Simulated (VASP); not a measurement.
BaO: single point with LDA

BaO:

```xyz
2
Lattice="0.0000 2.7500 2.7500 2.7500 0.0000 2.7500 2.7500 2.7500 0.0000" Properties=species:S:1:pos:R:3 pbc="T T T"
Ba    0.0000    0.0000    0.0000
O     2.7500    2.7500    2.7500
```

| Quantity | Value |
| --- | --- |
| Program | VASP 6.6.1 |
| Task | single point |
| Functional | LDA |
| Potentials or basis | VASP PAW LDA potentials, release 64 (Ba_sv, O) |
| Cutoff | 520 eV |
| k mesh | 8 × 8 × 8 |
| Occupations | fermi-dirac, width 0.02 eV |
| Spin | no spin polarisation |
| Dipole correction | no |
| k mesh for the DOS | 12 × 12 × 12 |
| Occupations for the DOS | tetrahedron |
| Further INCAR settings | ALGO = Normal; EDIFF = 1e-06 |

* Valence electrons inside the program's atomic spheres: Ba 7.99; O 4.91

Levels at points of the mesh, in eV from the valence-band top:
```
           k point  band 4  band 5  band 6  band 7  band 8  band 9  band 10  band 11  band 12
(0.00, 0.00, 0.00)  -10.23  -10.23   -0.42   -0.42   -0.42    3.41     4.58     4.58     4.58
(0.50, 0.00, 0.00)  -10.36  -10.36   -2.17   -1.62   -1.62    4.84     7.19     7.19     8.07
(0.50, 0.50, 0.00)  -10.87  -10.87   -0.20   -0.20    0.00    1.75     6.02     9.01     9.28
```

Run time: 46 s on 1 thread of Intel(R) Xeon(R) Platinum 8259CL CPU @ 2.50GHz (Skylake/Cascade Lake), on a shared host, peak memory 0.17 GiB.

Caveat: spin-orbit coupling is left out, which moves the levels of the heavy elements.
